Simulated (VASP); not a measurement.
# Ru in VASP: single point with PBE

Aim: the single point of Ru with PBE.

All numbers are computed with VASP 6.6.1; they aren't measurements. Logs are shortened: lines on timing, memory, paths and dates and some standing lists are left out, and cuts for length are marked.

### Step 1. The cell of the first run

The cell holds a slab with vacuum, 4 atoms: a = 2.720 Å, b = 2.720 Å, c = 28.004 Å, α = 90.00°, β = 90.00°, γ = 120.00°.

### Step 2. Single point, PBE

Input file INCAR:

```
SYSTEM = Ru
PREC     = Accurate       ! precision mode
ENCUT    = 400            ! plane-wave cutoff, eV
EDIFF    = 1E-6           ! SCF threshold, eV
ISMEAR   = 1              ! smearing method
SIGMA    = 0.1            ! smearing width, eV
LREAL    = .False.        ! projectors in reciprocal space
LASPH    = .True.         ! aspherical terms in the spheres
NELM     = 120            ! most SCF steps
ALGO     = Normal         ! electronic algorithm
ISIF     = 2              ! what is computed and relaxed
LWAVE    = .False.        ! write WAVECAR
LCHARG   = .False.        ! write CHGCAR
LDIPOL   = .True.       
IDIPOL   = 3            
DIPOL    = 0.5 0.5 0.327
GGA      = PE             ! functional
NBANDS   = 36             ! bands
GGA_COMPAT= .False.      
NELMDL   = -8
```

Input file KPOINTS:

```
regular mesh
0
Gamma
  15 15 1
  0 0 0
```

Input file POSCAR:

```
Ru
1.0
    2.7197522560      0.0000000000      0.0000000000
   -1.3598761280      2.3553745457      0.0000000000
    0.0000000000      0.0000000000     28.0036406598
Ru
4
Direct
    0.3333333333      0.6666666667      0.2142578557
    0.6666666667      0.3333333333      0.2884599038
    0.3333333333      0.6666666667      0.3653861201
    0.6666666667      0.3333333333      0.4396114041
```

Potentials or basis: VASP PAW PBE potentials, release 64 (Ru_pv).

On the command line:

```bash
$ cat potpaw_PBE.64/Ru_pv/POTCAR > POTCAR
$ mpirun -np 1 vasp_std > vasp.out
```

OUTCAR:

```text
SYSTEM = Ru
   PREC = Accurate
   ENCUT = 400
   EDIFF = 1E-6
   ISMEAR = 1
   LREAL = .False.
   LASPH = .True.
   NELM = 120
   ISIF = 2
   GGA = PE
   NELMDL = -8

 ion  position               nearest neighbor table
   1  0.333  0.667  0.214-   2 2.60   2 2.60   2 2.60
   2  0.667  0.333  0.288-   1 2.60   1 2.60   1 2.60   3 2.67   3 2.67   3 2.67
   3  0.333  0.667  0.365-   4 2.61   4 2.61   4 2.61   2 2.67   2 2.67   2 2.67
   4  0.667  0.333  0.440-   3 2.61   3 2.61   3 2.61

  LATTYP: Found a hexagonal cell.
 ALAT       =     2.7197522560
 C/A-ratio  =    10.2963939447

  Lattice vectors:

 A1 = (   2.7197522560,   0.0000000000,   0.0000000000)
 A2 = (  -1.3598761280,   2.3553745457,   0.0000000000)
 A3 = (   0.0000000000,   0.0000000000,  28.0036406598)

Analysis of symmetry for initial positions (statically):
=====================================================================
 Subroutine PRICEL returns:
 Original cell was already a primitive cell.

 Routine SETGRP: Setting up the symmetry group for a
 hexagonal supercell.

 Subroutine GETGRP returns: Found  6 space group operations
 (whereof  6 operations were pure point group operations)
 out of a pool of 24 trial point group operations.

The static configuration has the point symmetry C_3v.

Analysis of symmetry for dynamics (positions and initial velocities):
=====================================================================
 Subroutine PRICEL returns:
 Original cell was already a primitive cell.

 Routine SETGRP: Setting up the symmetry group for a
 hexagonal supercell.

 Subroutine GETGRP returns: Found  6 space group operations
 (whereof  6 operations were pure point group operations)
 out of a pool of 24 trial point group operations.

The dynamic configuration has the point symmetry C_3v.

 Subroutine INISYM returns: Found  6 space group operations
 (whereof  6 operations are pure point group operations),
 and found     1 'primitive' translations

----------------------------------------------------------------------------------------

                                     Primitive cell

  volume of cell :     179.3923

  direct lattice vectors                    reciprocal lattice vectors
     2.719752256  0.000000000  0.000000000     0.367680548  0.212280463  0.000000000
    -1.359876128  2.355374546  0.000000000     0.000000000  0.424560927  0.000000000
     0.000000000  0.000000000 28.003640660     0.000000000  0.000000000  0.035709643

[... 95 lines left out ...]
   POTIM  = 0.5000    time-step for ionic-motion
   TEBEG  =    0.0;   TEEND  =   0.0 temperature during run
   PSTRESS=    0.0 pullay stress
   NELECT =      56.0000    total number of electrons
   NUPDOWN=      -1.0000    fix difference up-down
   EMIN   =  10.00;   EMAX   =-10.00  energy-range for DOS
   EFERMI =   0.00;   METHOD = LEGACY
   ISMEAR =     1;   SIGMA  =   0.10  broadening in eV -4-tet -1-fermi 0-gaus
   EFERMI_NEDOS =   21; number of points for ismear=-14 and -15
   IALGO  =     38    algorithm
   IMIX   =      4    mixing-type and parameters
     AMIX     =   0.40;   BMIX     =  1.00
     AMIX_MAG =   1.60;   BMIX_MAG =  1.00
  volume/ion in A,a.u.               =      44.85       302.65
  Fermi-wavevector in a.u.,A,eV,Ry     =   1.110545  2.098626 16.780210  1.233311
  Thomas-Fermi vector in A             =   2.247098
   LORBIT       =      0    0 simple, 1 ext, 2 COOP (PROOUT), +10 PAW based schemes
   GGA     = PE    functional components
   LHFCALC =     F    Hartree Fock is set to
   AEXX    =    0.0000 exact exchange contribution
   IVDW    =     0    specifies the selected vdW correction
   LEPSILON=     F    determine dielectric tensor
   LRPA    =     F    only Hartree local field effects (RPA)
 non-spin polarized calculation
 Methfessel and Paxton  Order N= 1 SIGMA  =   0.10
  energy-cutoff  :      400.00
  volume of cell :      179.39
 maximum number of plane-waves:      3329
 NGX is ok and might be reduce to    18

 dipolmoment           0.000000      0.000000     -0.000240 electrons x Angstroem

 number of electron      55.9999970 magnetization

 dipolmoment           0.000000      0.000000      0.000016 electrons x Angstroem

 Free energy of the ion-electron system (eV)
  ---------------------------------------------------
  ext. energy  EPLUGINS =         0.00000000
  ---------------------------------------------------
  free energy    TOTEN  =       -34.79811632 eV

  energy without entropy =      -34.79287604  energy(sigma->0) =      -34.79636956

 E-fermi :   0.4539     XC(G=0):  -5.0383

 val. band max:        0.4524350348   @ k =   0.2000   0.0000   0.0000
 cond. band min:       0.4551492142   @ k =   0.1333   0.0000   0.0000
 fundamental gap:      0.0027141794
 Fermi energy:         0.4538946135

 k-point     1 :       0.0000    0.0000    0.0000
  band No.  band energies     occupation
      1     -43.1664      2.00000
      2     -42.7565      2.00000
      3     -42.3778      2.00000
      4     -42.3778      2.00000
      5     -42.2985      2.00000
      6     -42.2985      2.00000
[... 925 lines left out ...]
     35       7.0454      0.00000
     36       7.1177      0.00000

 [... further k-points ...]

------------------------ aborting loop because EDIFF is reached ----------------------------------------

 vacuum level on the upper side and lower side of the slab       (xc-potential included)        -0.119        -0.118

  FORCE on cell =-STRESS in cart. coord.  units (eV):
  Direction    XX          YY          ZZ          XY          YZ          ZX
  --------------------------------------------------------------------------------------
  -------------------------------------------------------------------------------------
  Total       -3.1088344     -3.1088344     -0.2975981      0.0000000      0.0000000      0.0000000
  in kB      -27.7654263    -27.7654263     -2.6578892      0.0000000      0.0000000      0.0000000
  external PRESSURE =     -19.3962472 kB  Pullay stress =       0.0000000 kB

 VOLUME and BASIS-vectors are now :
 -----------------------------------------------------------------------------
  energy-cutoff  :      400.00
  volume of cell :      179.39
      direct lattice vectors                 reciprocal lattice vectors
     2.719752256  0.000000000  0.000000000     0.367680548  0.212280463  0.000000000
    -1.359876128  2.355374546  0.000000000     0.000000000  0.424560927  0.000000000
     0.000000000  0.000000000 28.003640660     0.000000000  0.000000000  0.035709643

 POSITION                                       TOTAL-FORCE (eV/Angst)
 -----------------------------------------------------------------------------------
     -0.00000      1.57025      6.00000        -0.000000     -0.000000     -0.014395
      1.35988      0.78512      8.07793         0.000000      0.000000      0.003910
     -0.00000      1.57025     10.23214        -0.000000      0.000000      0.002325
      1.35988      0.78512     12.31072         0.000000     -0.000000      0.008159
 -----------------------------------------------------------------------------------
    total drift:                                0.000000      0.000000      0.000002

  FREE ENERGIE OF THE ION-ELECTRON SYSTEM (eV)
  ---------------------------------------------------
  free  energy   TOTEN  =       -34.7981163156 eV

  energy  without entropy=      -34.7928760375  energy(sigma->0) =      -34.79636956

 vacuum level on the upper side and lower side of the slab         5.311         5.310
```

OSZICAR:

```text
N       E                     dE             d eps       ncg     rms          rms(c)
DAV:   1     0.425000688385E+03    0.42500E+03   -0.32148E+04  2664   0.116E+03
DAV:   2    -0.257864422295E+02   -0.45079E+03   -0.43869E+03  2224   0.373E+02
DAV:   3    -0.372179330447E+02   -0.11431E+02   -0.10987E+02  2188   0.591E+01
[... 21 lines left out ...]
DAV:  25    -0.347980943696E+02   -0.28112E-04   -0.90665E-07  1256   0.283E-03    0.313E-03
DAV:  26    -0.347981096067E+02   -0.15237E-04   -0.59954E-07  1208   0.361E-03    0.106E-03
DAV:  27    -0.347981132053E+02   -0.35986E-05   -0.20735E-07  1156   0.238E-03    0.500E-04
DAV:  28    -0.347981158208E+02   -0.26155E-05   -0.11084E-07  1104   0.133E-03    0.174E-04
DAV:  29    -0.347981163156E+02   -0.49474E-06   -0.20343E-08  1124   0.511E-04
   1 F= -.34798116E+02 E0= -.34796370E+02  d E =-.524028E-02
```

stdout:

```text
POSCAR found type information on POSCAR Ru
 POSCAR found :  1 types and       4 ions
 scaLAPACK will be used
 LDA part: xc-table for (Slater+PW92), standard interpolation
 POSCAR, INCAR and KPOINTS ok, starting setup
 FFT: planning ... GRIDC
 FFT: planning ... GRID_SOFT
 FFT: planning ... GRID
 WAVECAR not read
 entering main loop
```

It took 3.7 min on 1 thread of Intel Xeon 8481C, shared host; peak memory 0.28 GiB.

What came out:

```
Free energy            : -34.7981 eV
Largest force          : 0.014 eV/Å
Band gap on the k mesh : zero (bands 28 and 29 overlap by 2.28 eV)
```

Forces on the atoms (eV/Å):
```
Ru   0.000  0.000 -0.014
Ru   0.000  0.000  0.004
Ru   0.000  0.000  0.002
Ru   0.000  0.000  0.008
```
